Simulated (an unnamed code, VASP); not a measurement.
## AlCo4: VASP beside the unnamed code

```xyz
5
Lattice="-2.9273 2.9273 2.1001 2.9273 -2.9273 2.1001 2.9273 2.9273 -2.1001" Properties=species:S:1:pos:R:3 pbc="T T T"
Al    0.0000    0.0000    0.0000
Co    1.1130    1.1130    2.1001
Co    1.8143    1.8143    0.0000
Co    1.1130   -1.1130    2.1001
Co   -1.1130    1.1130    2.1001
```

Alike in both runs: functional PBE; k mesh 6 × 6 × 6; occupations gaussian, width 0.1 eV; collinear spin.

The unnamed code relaxed the structure, and its values are those at the end. VASP's run is a single point on that final structure, the one shown.

|  | VASP | unnamed code |
| --- | --- | --- |
| version | VASP 6.6.1 | unnamed code |
| potentials or method | VASP PAW PBE potentials, release 64 (Al, Co) | scalar-relativistic, plane waves, PAW |
| plane-wave cutoff (eV) | 520 | 420 |
| valence electrons in the cell | 39 | 71 |

```tsv
	VASP	unnamed code	unnamed code less VASP
gap on the k mesh at the Fermi level (eV)	none	none	-
pressure (GPa)	-0.4	0.0	+0.39
rms of the force components (eV/Å)	0.008	0.001	-0.0068
net moment per atom (μB)	1.21	1.22	+0.008
size of the moment on the site where the two differ most (μB)	1.52	1.55	+0.023
```

Site moments also hang on the region over which each program counts them. A gap of «none» marks a metal or a gap that the smearing closes. The functional is the same, so the differences come from potentials, cutoffs and numerics. VASP's potentials hold 39 valence electrons a cell and the unnamed code's 71, so a difference there can come from the potentials and not from the codes. The unnamed code's warnings: seeded moment not kept.

Run times:

|  | VASP | unnamed code |
| --- | --- | --- |
| wall time | not given | 290 s |
| run on | 1 core | 4 threads |
| processor | Intel Xeon 6975P-C (Granite Rapids) | AMD EPYC (Zen 3) |
| launch command | `mpirun -np 1 vasp_std > vasp.out` | `dft run input.yaml --threads 4 --pin off --max-ram 8192MiB --backend cpu --events-out ev --progress --plain --runs-dir out` |

Each time is that of a single run on a shared host, so it is rough. The unnamed code's time covers its whole relaxation, of 8 steps. The unnamed code was a development build. These times show the scale of the cost.
